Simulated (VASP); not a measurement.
# Al5Ni in VASP: a series of runs

The runs below take Al5Ni through single point, with PBE.

Everything below comes from runs of VASP 6.6.1. Logs are shortened: lines on timing, memory, paths and dates and some standing lists are left out, and cuts for length are marked.

## (1) The cell of the first run

It takes space group Cmmm (No. 65, orthorhombic). The conventional cell has a = 4.364 Å, b = 9.257 Å, c = 4.364 Å, α = 90.00°, β = 90.00°, γ = 90.00°. Within 3.5 Å of Al (site symmetry m2m) lie 12 Al at 2.67 to 3.09 Å and 2 Ni at 2.67 Å. Within 3.5 Å of Al (site symmetry m2m) lie 11 Al at 2.67 to 3.09 Å and 3 Ni at 2.67 to 3.09 Å. Within 3.5 Å of Al (site symmetry mmm) lie 10 Al at 2.67 to 3.09 Å and 4 Ni at 3.09 Å. Ni (site symmetry mmm) has 14 Al at 2.67 to 3.09 Å within 3.5 Å.

## (2) Single point, PBE, collinear spin, ferromagnetic start

Input file INCAR:

```
  PREC = Accurate
  ENCUT = 520
  EDIFF = 1E-7
  ISMEAR = 0
  SIGMA = 0.1
  LREAL = F
  LASPH = T
  NELM = 150
  ALGO = Fast
  ISIF = 2
  LWAVE = F
  LCHARG = F
  ISPIN = 2
  MAGMOM = 0 0 0 0 0 2
  LORBIT = 11
  LMAXMIX = 4
  GGA = PE
  NBANDS = 26
```

Input file KPOINTS:

```
regular mesh
0
Gamma
  4 4 4
```

Input file POSCAR:

```
Al5Ni
1.0
    2.1819852500     -4.6286897000      0.0000000000
    2.1819852500      4.6286897000      0.0000000000
    0.0000000000      0.0000000000      4.3639705000
Al Ni
5 1
Direct
    0.8333333300      0.1666666700      0.0000000000
    0.1666666700      0.8333333300      0.0000000000
    0.3333333300      0.6666666700      0.5000000000
    0.5000000000      0.5000000000      0.0000000000
    0.6666666700      0.3333333300      0.5000000000
    0.0000000000      0.0000000000      0.5000000000
```

Potentials or basis: VASP PAW PBE potentials, release 64 (Al, Ni).

The run is started by

```sh
> cat potpaw_PBE.64/Al/POTCAR potpaw_PBE.64/Ni/POTCAR > POTCAR
> mpirun -np 1 vasp_std > vasp.out
```

OUTCAR:

```text
PREC = Accurate
   ENCUT = 520
   EDIFF = 1E-7
   ISMEAR = 0
   LREAL = F
   LASPH = T
   NELM = 150
   ISIF = 2
   ISPIN = 2
   LORBIT = 11
   GGA = PE

 ion  position               nearest neighbor table
   1  0.833  0.167  0.000-   2 2.67   5 2.67   5 2.67   2 2.67   4 2.67   6 2.67   4 2.67   6 2.67
                             4 3.09   3 3.09   3 3.09   3 3.09   3 3.09   2 3.09
   2  0.167  0.833  0.000-   1 2.67   3 2.67   3 2.67   1 2.67   4 2.67   6 2.67   6 2.67   4 2.67
                             4 3.09   5 3.09   5 3.09   5 3.09   5 3.09   1 3.09
   3  0.333  0.667  0.500-   5 2.67   2 2.67   2 2.67   5 2.67   6 2.67   4 2.67   6 2.67   4 2.67
                             6 3.09   1 3.09   1 3.09   1 3.09   1 3.09   5 3.09
   4  0.500  0.500  0.000-   2 2.67   1 2.67   3 2.67   5 2.67   3 2.67   5 2.67   2 2.67   1 2.67
                             1 3.09   2 3.09   6 3.09   6 3.09   6 3.09   6 3.09
   5  0.667  0.333  0.500-   3 2.67   1 2.67   1 2.67   3 2.67   6 2.67   4 2.67   4 2.67   6 2.67
                             6 3.09   2 3.09   2 3.09   2 3.09   2 3.09   3 3.09
   6  0.000  0.000  0.500-   5 2.67   3 2.67   1 2.67   2 2.67   1 2.67   2 2.67   5 2.67   3 2.67
                             3 3.09   5 3.09   4 3.09   4 3.09   4 3.09   4 3.09

  LATTYP: Found a base centered orthorhombic cell.
 ALAT       =     4.3639705000
 B/A-ratio  =     2.1213203435
 C/A-ratio  =     1.0000000000

  Lattice vectors:

 A1 = (   2.1819852500,  -4.6286897000,   0.0000000000)
 A2 = (   2.1819852500,   4.6286897000,   0.0000000000)
 A3 = (   0.0000000000,   0.0000000000,   4.3639705000)

Analysis of symmetry for initial positions (statically):
=====================================================================
 Subroutine PRICEL returns:
 Original cell was already a primitive cell.

 Routine SETGRP: Setting up the symmetry group for a
 base centered orthorhombic supercell.

 Subroutine GETGRP returns: Found  8 space group operations
 (whereof  8 operations were pure point group operations)
 out of a pool of  8 trial point group operations.

The static configuration has the point symmetry D_2h.

Analysis of symmetry for dynamics (positions and initial velocities):
=====================================================================
 Subroutine PRICEL returns:
 Original cell was already a primitive cell.

 Routine SETGRP: Setting up the symmetry group for a
 base centered orthorhombic supercell.

 Subroutine GETGRP returns: Found  8 space group operations
 (whereof  8 operations were pure point group operations)
 out of a pool of  8 trial point group operations.

The dynamic configuration has the point symmetry D_2h.

Analysis of structural, dynamic, and magnetic symmetry:
=====================================================================
 Subroutine PRICEL returns:
 Original cell was already a primitive cell.

 Routine SETGRP: Setting up the symmetry group for a
 base centered orthorhombic supercell.

 Subroutine GETGRP returns: Found  8 space group operations
 (whereof  8 operations were pure point group operations)
 out of a pool of  8 trial point group operations.

The overall configuration has the point symmetry D_2h.

 Subroutine INISYM returns: Found  8 space group operations
 (whereof  8 operations are pure point group operations),
 and found     1 'primitive' translations

----------------------------------------------------------------------------------------

                                     Primitive cell

  volume of cell :      88.1499

  direct lattice vectors                    reciprocal lattice vectors
     2.181985250 -4.628689700  0.000000000     0.229149120 -0.108021931  0.000000000
     2.181985250  4.628689700  0.000000000     0.229149120  0.108021931  0.000000000
     0.000000000  0.000000000  4.363970500     0.000000000  0.000000000  0.229149120

  length of vectors
     5.117209002  5.117209002  4.363970500     0.253333884  0.253333884  0.229149120

  position of ions in fractional coordinates (direct lattice)
     0.833333330  0.166666670  0.000000000
     0.166666670  0.833333330  0.000000000
     0.333333330  0.666666670  0.500000000
     0.500000000  0.500000000  0.000000000
     0.666666670  0.333333330  0.500000000
     0.000000000  0.000000000  0.500000000

  ion indices of the primitive-cell ions
   primitive index   ion index
                 1           1
                 2           2
                 3           3
                 4           4
                 5           5
                 6           6

----------------------------------------------------------------------------------------

 KPOINTS: regular mesh

Automatic generation of k-mesh.
 Grid dimensions read from file:
 generate k-points for:    4    4    4

 Generating k-lattice:

  Cartesian coordinates                     Fractional coordinates (reciprocal lattice)
     0.057287280 -0.027005483  0.000000000     0.250000000  0.000000000  0.000000000
     0.057287280  0.027005483  0.000000000     0.000000000  0.250000000  0.000000000
     0.000000000  0.000000000  0.057287280     0.000000000  0.000000000  0.250000000

  Length of vectors
     0.063333471  0.063333471  0.057287280

  Shift w.r.t. Gamma in fractional coordinates (k-lattice)
     0.000000000  0.000000000  0.000000000

 Subroutine IBZKPT returns following result:
 ===========================================

 Found     21 irreducible k-points:

 Following reciprocal coordinates:
            Coordinates               Weight
  0.000000  0.000000  0.000000      1.000000
  0.250000 -0.000000  0.000000      4.000000
  0.500000 -0.000000  0.000000      2.000000
  0.250000  0.250000  0.000000      2.000000
  0.500000  0.250000  0.000000      4.000000
 -0.250000  0.250000  0.000000      2.000000
[... 13 lines left out ...]
 -0.250000  0.250000  0.500000      2.000000
  0.500000  0.500000  0.500000      1.000000
   k-points           NKPTS =     21   k-points in BZ     NKDIM =     21   number of bands    NBANDS=     26
   number of dos      NEDOS =    301   number of ions     NIONS =      6
   total plane-waves  NPLWV =  51200
   dimension x,y,z NGX =    40 NGY =   40 NGZ =   32
   dimension x,y,z NGXF=    80 NGYF=   80 NGZF=   64
   ions per type =               5   1
   NGX,Y,Z   is equivalent  to a cutoff of  13.00, 13.00, 12.19 a.u.
   NGXF,Y,Z  is equivalent  to a cutoff of  25.99, 25.99, 24.38 a.u.
 SYSTEM =  unknown system
   PREC   = accura    normal or accurate (medium, high low for compatibility)
   ISTART =      0    job   : 0-new  1-cont  2-samecut
   ICHARG =      2    charge: 1-file 2-atom 10-const
   ISPIN  =      2    spin polarized calculation?
   LNONCOLLINEAR =      F non collinear calculations
   LSORBIT =      F    spin-orbit coupling
   LASPH  =      T    aspherical Exc in radial PAW
   ENCUT  =  520.0 eV  38.22 Ry    6.18 a.u.   9.51  9.51  8.11*2*pi/ulx,y,z
   NELM   =    150;   NELMIN=  2; NELMDL= -5     # of ELM steps
   EDIFF  = 0.1E-06   stopping-criterion for ELM
   LREAL  =      F    real-space projection
   EDIFFG = 0.1E-05   stopping-criterion for IOM
   NSW    =      0    number of steps for IOM
   IBRION =     -1    ionic relax: 0-MD 1-quasi-New 2-CG
   NFREE  =      0    steps in history (QN), initial steepest desc. (CG)
   ISIF   =      2    stress and relaxation
   ISYM   =      2    0-nonsym 1-usesym 2-fastsym
   POTIM  = 0.5000    time-step for ionic-motion
   TEBEG  =    0.0;   TEEND  =   0.0 temperature during run
   PSTRESS=    0.0 pullay stress
   NELECT =      25.0000    total number of electrons
   NUPDOWN=      -1.0000    fix difference up-down
   EMIN   =  10.00;   EMAX   =-10.00  energy-range for DOS
   EFERMI =   0.00;   METHOD = LEGACY
   ISMEAR =     0;   SIGMA  =   0.10  broadening in eV -4-tet -1-fermi 0-gaus
   EFERMI_NEDOS =   21; number of points for ismear=-14 and -15
   IALGO  =     68    algorithm
   IMIX   =      4    mixing-type and parameters
     AMIX     =   0.40;   BMIX     =  1.00
     AMIX_MAG =   1.60;   BMIX_MAG =  1.00
  volume/ion in A,a.u.               =      14.69        99.14
  Fermi-wavevector in a.u.,A,eV,Ry     =   1.075592  2.032574 15.740558  1.156898
  Thomas-Fermi vector in A             =   2.211453
   LORBIT       =     11    0 simple, 1 ext, 2 COOP (PROOUT), +10 PAW based schemes
   GGA     = PE    functional components
   LHFCALC =     F    Hartree Fock is set to
   AEXX    =    0.0000 exact exchange contribution
   IVDW    =     0    specifies the selected vdW correction
   LEPSILON=     F    determine dielectric tensor
   LRPA    =     F    only Hartree local field effects (RPA)
 spin polarized calculation
 RMM-DIIS sequential band-by-band and
 Gauss-broadening in eV      SIGMA  =   0.10
  energy-cutoff  :      520.00
  volume of cell :       88.15
 maximum number of plane-waves:      2389
 NGX is ok and might be reduce to    40
   NGX = 19   NGY = 19   NGZ = 17

 number of electron      25.0000004 magnetization       0.0002909

 number of electron      25.0000004 magnetization      -0.0001570

 Free energy of the ion-electron system (eV)
  ---------------------------------------------------
  ext. energy  EPLUGINS =         0.00000000
  ---------------------------------------------------
  free energy    TOTEN  =       -24.31397726 eV

  energy without entropy =      -24.29724394  energy(sigma->0) =      -24.30561060

 E-fermi :   8.9792     XC(G=0): -10.7858

 val. band max:        8.9690672547   @ k =  -0.2500   0.2500   0.0000
 cond. band min:       9.0097208837   @ k =  -0.2500   0.2500   0.2500
 fundamental gap:      0.0406536290
 Fermi energy:         8.9792410890

 spin component 1

 k-point     1 :       0.0000    0.0000    0.0000
  band No.  band energies     occupation
      1      -2.6060      1.00000
      2       3.7247      1.00000
      3       4.1793      1.00000
      4       4.6347      1.00000
      5       4.7328      1.00000
      6       5.2061      1.00000
[... 16 lines left out ...]
     23      14.0020      0.00000
     24      15.7796      0.00000

 k-point     2 :       0.2500   -0.0000    0.0000
  band No.  band energies     occupation
      1      -2.0171      1.00000
      2       2.4110      1.00000
      3       3.1399      1.00000
      4       4.1359      1.00000
      5       5.0170      1.00000
      6       5.3011      1.00000
[... 505 lines left out ...]
 k-point    21 :       0.5000    0.5000    0.5000
  band No.  band energies     occupation
      1       0.5077      1.00000
      2       0.9038      1.00000
      3       0.9717      1.00000
      4       1.7598      1.00000
      5       5.4000      1.00000
      6       6.1110      1.00000
[... 16 lines left out ...]
     23      15.0490      0.00000
     24      15.1313      0.00000
 Fermi energy:         8.9792410890

 spin component 2

 k-point     1 :       0.0000    0.0000    0.0000
  band No.  band energies     occupation
      1      -2.6060      1.00000
      2       3.7247      1.00000
      3       4.1793      1.00000
      4       4.6347      1.00000
      5       4.7327      1.00000
      6       5.2061      1.00000
[... 16 lines left out ...]
     23      14.0020      0.00000
     24      15.7796      0.00000

 k-point     2 :       0.2500   -0.0000    0.0000
  band No.  band energies     occupation
      1      -2.0171      1.00000
      2       2.4110      1.00000
      3       3.1399      1.00000
      4       4.1359      1.00000
      5       5.0170      1.00000
      6       5.3011      1.00000
[... 505 lines left out ...]
 k-point    21 :       0.5000    0.5000    0.5000
  band No.  band energies     occupation
      1       0.5077      1.00000
      2       0.9037      1.00000
      3       0.9717      1.00000
      4       1.7598      1.00000
      5       5.4000      1.00000
      6       6.1110      1.00000
[... 16 lines left out ...]
     23      15.0490      0.00000
     24      15.1313      0.00000
 [bands above 24 left out]

------------------------ aborting loop because EDIFF is reached ----------------------------------------

  FORCE on cell =-STRESS in cart. coord.  units (eV):
  Direction    XX          YY          ZZ          XY          YZ          ZX
  --------------------------------------------------------------------------------------
  -------------------------------------------------------------------------------------
  Total        0.2837082      4.3041966      0.8512941      0.0000000      0.0000000      0.0000000
  in kB        5.1565683     78.2313815     15.4727867      0.0000000      0.0000000      0.0000000
  external PRESSURE =      32.9535788 kB  Pullay stress =       0.0000000 kB

 VOLUME and BASIS-vectors are now :
 -----------------------------------------------------------------------------
  energy-cutoff  :      520.00
  volume of cell :       88.15
      direct lattice vectors                 reciprocal lattice vectors
     2.181985250 -4.628689700  0.000000000     0.229149120 -0.108021931  0.000000000
     2.181985250  4.628689700  0.000000000     0.229149120  0.108021931  0.000000000
     0.000000000  0.000000000  4.363970500     0.000000000  0.000000000  0.229149120

 POSITION                                       TOTAL-FORCE (eV/Angst)
 -----------------------------------------------------------------------------------
      2.18199     -3.08579      0.00000         0.000000     -0.707595     -0.000000
      2.18199      3.08579      0.00000         0.000000      0.707595      0.000000
      2.18199      1.54290      2.18199         0.000000     -0.746772     -0.000000
      2.18199      0.00000      0.00000         0.000000      0.000000     -0.000000
      2.18199     -1.54290      2.18199         0.000000      0.746772     -0.000000
      0.00000      0.00000      2.18199         0.000000      0.000000     -0.000000
 -----------------------------------------------------------------------------------
    total drift:                               -0.000000      0.000000     -0.000000

  FREE ENERGIE OF THE ION-ELECTRON SYSTEM (eV)
  ---------------------------------------------------
  free  energy   TOTEN  =       -24.3139772619 eV

  energy  without entropy=      -24.2972439392  energy(sigma->0) =      -24.30561060

 total charge

# of ion       s       p       d       tot
------------------------------------------
    1        0.430   0.361   0.000   0.790
    2        0.430   0.361   0.000   0.790
    3        0.432   0.354   0.000   0.786
    4        0.440   0.367   0.000   0.807
    5        0.432   0.354   0.000   0.786
    6        0.432   0.374   8.415   9.221
--------------------------------------------------
tot          2.595   2.170   8.415  13.180

 magnetization (x)

# of ion       s       p       d       tot
------------------------------------------
    1       -0.000  -0.000   0.000  -0.000
    2       -0.000  -0.000   0.000  -0.000
    3       -0.000  -0.000   0.000  -0.000
    4       -0.000  -0.000   0.000  -0.000
    5       -0.000  -0.000   0.000  -0.000
    6       -0.000   0.000  -0.000  -0.000
--------------------------------------------------
tot         -0.000  -0.000  -0.000  -0.000
```

It took 3.8 min on 1 thread of Intel Xeon 8259CL, shared host; peak memory 0.29 GiB.

What came out:

| Property | Result |
| --- | --- |
| Free energy | -24.3140 eV |
| Pressure | 3.3 GPa |
| Largest force | 0.747 eV/Å |
| Net moment | 0.00 μB per cell |
| Valence electrons inside the program's atomic spheres | Al 0.79, 0.81 (each value once); Ni 9.22 |

Forces on the atoms (eV/Å):
```
Al   0.000 -0.708  0.000
Al   0.000  0.708  0.000
Al   0.000 -0.747  0.000
Al   0.000  0.000  0.000
Al   0.000  0.747  0.000
Ni   0.000  0.000  0.000
```

Stress tensor (GPa, compression positive):
```
0.52 0.00 0.00
0.00 7.82 0.00
0.00 0.00 1.55
```

Levels at points of the mesh, in eV from the Fermi level:
Spin up:
```
           k point  band 11  band 12  band 13  band 14  band 15  band 16
(0.00, 0.00, 0.00)    -2.08    -1.15    -0.97     0.29     1.99     2.54
(0.50, 0.00, 0.00)    -1.47    -0.69     0.06     0.90     1.45     1.74
(0.50, 0.50, 0.00)    -1.55    -1.05     0.29     1.79     2.40     2.72
(0.00, 0.00, 0.50)    -1.48    -0.63    -0.12     0.08     0.27     0.30
(0.50, 0.00, 0.50)    -1.86    -1.04    -0.96     2.07     2.91     3.17
(0.50, 0.50, 0.50)    -1.89    -1.03     0.05     3.38     3.77     3.86
```
Spin down:
```csv
k point,band 9,band 10,band 11,band 12,band 13,band 14,band 15,band 16,band 17,band 18
"(0.00, 0.00, 0.00)",-2.35,-2.08,-2.08,-1.15,-0.97,0.29,1.99,2.54,3.52,3.95
"(0.50, 0.00, 0.00)",-1.98,-1.90,-1.47,-0.69,0.06,0.90,1.45,1.74,2.06,2.14
"(0.50, 0.50, 0.00)",-2.20,-2.13,-1.55,-1.05,0.29,1.79,2.40,2.72,2.96,3.04
"(0.00, 0.00, 0.50)",-2.13,-1.86,-1.48,-0.63,-0.12,0.08,0.27,0.30,0.32,0.95
"(0.50, 0.00, 0.50)",-2.09,-2.03,-1.86,-1.04,-0.96,2.07,2.91,3.17,3.71,5.85
"(0.50, 0.50, 0.50)",-2.01,-1.91,-1.89,-1.03,0.05,3.38,3.77,3.86,4.00,4.25
```

Caveat: the k points lie up to 0.40 Å⁻¹ apart; the moments typed at the start vanished in this run.

(Part 1 of 3 ends here.)
